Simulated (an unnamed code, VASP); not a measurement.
**One calculation of ScPt, two programs**

File INCAR:

```
ALGO     = Normal         # electronic algorithm
EDIFF    = 1E-8           # SCF threshold, eV
ENCUT    = 520            # plane-wave cutoff, eV
ISIF     = 2              # what is computed and relaxed
ISMEAR   = -1             # smearing method
LASPH    = T              # aspherical terms in the spheres
LCHARG   = F              # write CHGCAR
LEFG     = T            
LREAL    = F              # projectors in reciprocal space
LWAVE    = F              # write WAVECAR
NBANDS   = 18             # bands
NELM     = 80             # most SCF steps
PREC     = Accurate       # precision mode
SIGMA    = 0.05           # smearing width, eV
```

KPOINTS

```
k-points
0
Gamma
  10 10 10
```

File POSCAR:

```
ScPt
1.0
    3.2700000000     -0.0163500000     -0.0163500000
   -0.0163500000      3.2700000000     -0.0163500000
   -0.0163500000     -0.0163500000      3.2700000000
Sc Pt
1 1
Direct
    0.5000000000      0.5000000000      0.5000000000
    0.0000000000      0.0000000000      0.0000000000
```

Input for the unnamed code:

```yaml
crystal:
  lattice:
    - [3.27, -0.01635, -0.01635]
    - [-0.01635, 3.27, -0.01635]
    - [-0.01635, -0.01635, 3.27]
  atoms:
    - { symbol: Sc, position: [0.5, 0.5, 0.5] }
    - { symbol: Pt, position: [0.0, 0.0, 0.0] }
kpoints:
  mp_grid: { grid: [10, 10, 10] }
scf:
  occupations: { method: fermi_dirac, width: 0.05 }
hamiltonian:
  xc: lda
  pseudopotentials: { kind: all_electron, datasets: crystal }
output:
  forces: true
  stress: true
  eigenvalues: true
  efg: { contact_densities: true }
```

Change from the starting cell: equal xy, yz and zx shear strains of -1 %, crystal datasets.

Alike in both runs: task electric field gradients; functional LDA; k mesh 10 × 10 × 10; occupations fermi-dirac, width 0.05 eV; no spin polarisation.

|  | VASP | unnamed code |
| --- | --- | --- |
| version | VASP 6.6.1 | unnamed code |
| potentials or method | VASP PAW LDA potentials, release 64 (Sc_sv, Pt), cutoff 520 eV | all-electron PAW with datasets made for the crystal, scalar-relativistic |

```tsv
	VASP	unnamed code	unnamed code less VASP
pressure (GPa)	-4.8	-5.4	-0.58
traceless stress, the component that is largest in VASP (GPa)	0.51	0.49	-0.017
size of Vzz on the site where it differs most (V/Å²)	12.0	19.1	+7.08
```

LDA's correlation is that of Perdew and Zunger in VASP and of Perdew and Wang (1992) in the unnamed code. The unnamed code ran all-electron here, and VASP with PAW potentials.

Spin-orbit coupling is off throughout.

Run times:

|  | unnamed code | VASP |
| --- | --- | --- |
| wall time | 10 s | not given |
| run on | 1 thread | 1 core |
| processor | Intel Xeon 6975P-C (Granite Rapids) | AMD EPYC 9R45 (Zen 5) |
| launch command | `dft run input.yaml --threads 1 --pin off --max-ram 3072MiB --backend cpu --events-out ev --progress --plain --runs-dir out` | `mpirun -np 1 vasp_std > vasp.out` |

Each run was timed once on a shared host, so it is rough. A time includes anything else that the run computed. The unnamed code was a development build. These times show the scale of the cost.
